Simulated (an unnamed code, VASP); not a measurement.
# One calculation of BeH, two programs

INCAR

```
  PREC = Accurate
  ENCUT = 600
  EDIFF = 1E-6
  ISMEAR = 0
  SIGMA = 0.1
  LREAL = F
  LASPH = T
  NELM = 60
  ALGO = Normal
  ISIF = 3
  LWAVE = F
  LCHARG = F
  GGA = PE
  IBRION = 2
  NSW = 90
  EDIFFG = -0.0325
```

The input KPOINTS:

```
Automatic mesh
0
Gamma
  12 12 6
```

Contents of POSCAR:

```
BeH
1.0
    2.2601756489      0.0000000000      0.0000000000
   -1.1300878244      1.9573695290      0.0000000000
    0.0000000000      0.0000000000      3.5731252969
Be H
2 2
Direct
    0.3333333333      0.6666666667      0.2500000000
    0.6666666667      0.3333333333      0.7500000000
    0.6666666667      0.3333333333      0.2500000000
    0.3333333333      0.6666666667      0.7500000000
```

Input for the unnamed code:

```yaml
crystal:
  lattice:
    - [2.2601756489, 0.0, 0.0]
    - [-1.1300878244, 1.957369529, 0.0]
    - [0.0, 0.0, 3.5731252969]
  atoms:
    - { symbol: Be, position: [0.3333333333, 0.6666666667, 0.25] }
    - { symbol: Be, position: [0.6666666667, 0.3333333333, 0.75] }
    - { symbol: H, position: [0.6666666667, 0.3333333333, 0.25] }
    - { symbol: H, position: [0.3333333333, 0.6666666667, 0.75] }
basis:
  ecutwfc: 420
kpoints:
  mp_grid: { grid: [12, 12, 6] }
hamiltonian:
  xc: pbe
scf:
  occupations: { method: gaussian, width: 0.1 }
output:
  forces: true
  stress: true
  eigenvalues: true
relax:
  adjacent_minimum: "off"
  f_tol: 0.0325
  max_steps: 70
  cell: { stress_tol: 0.24 }
```

Alike in both runs: task relaxation of cell and atoms; functional PBE; k mesh 12 × 12 × 6; occupations gaussian, width 0.1 eV; no spin polarisation.

|  | VASP | unnamed code |
| --- | --- | --- |
| version | VASP 6.6.1 | unnamed code |
| potentials or method | VASP PAW PBE potentials, release 64 (Be, H), cutoff 600 eV | scalar-relativistic, plane waves, PAW |
| valence electrons in the cell | 6 | 6 |

VASP gave:

- gap on the k mesh at the Fermi level, each at its own relaxed structure (eV): none
- relaxed volume (Å³/atom): 6.15
- relaxed length of the cell vector where the two differ most in proportion (Å): 2.729

Question: Estimate the unnamed code's values.

Answer: gap on the k mesh at the Fermi level, each at its own relaxed structure (eV): none; relaxed volume (Å³/atom): 6.17; relaxed length of the cell vector where the two differ most in proportion (Å): 2.733.

A gap of «none» marks a metal or a gap that the smearing closes.

Noted on VASP's run: the volume moved by over 15 %.

How long it took:

|  | unnamed code | VASP |
| --- | --- | --- |
| wall time | 4.7 s | not given |
| run on | 2 threads | 1 core |
| processor | Intel Xeon Platinum 8375C (Ice Lake) | Intel Xeon Platinum 8488C (Sapphire Rapids) |
| launch command | `dft run input.yaml --threads 2 --pin off --max-ram 5120MiB --backend cpu --events-out ev --progress --plain --runs-dir out` | `mpirun -np 1 vasp_std > vasp.out` |

Each time is that of a single run on a host shared with other jobs, which can slow it. The unnamed code's time covers its whole relaxation, of 10 steps. The unnamed code was a development build. These times show the scale of the cost.
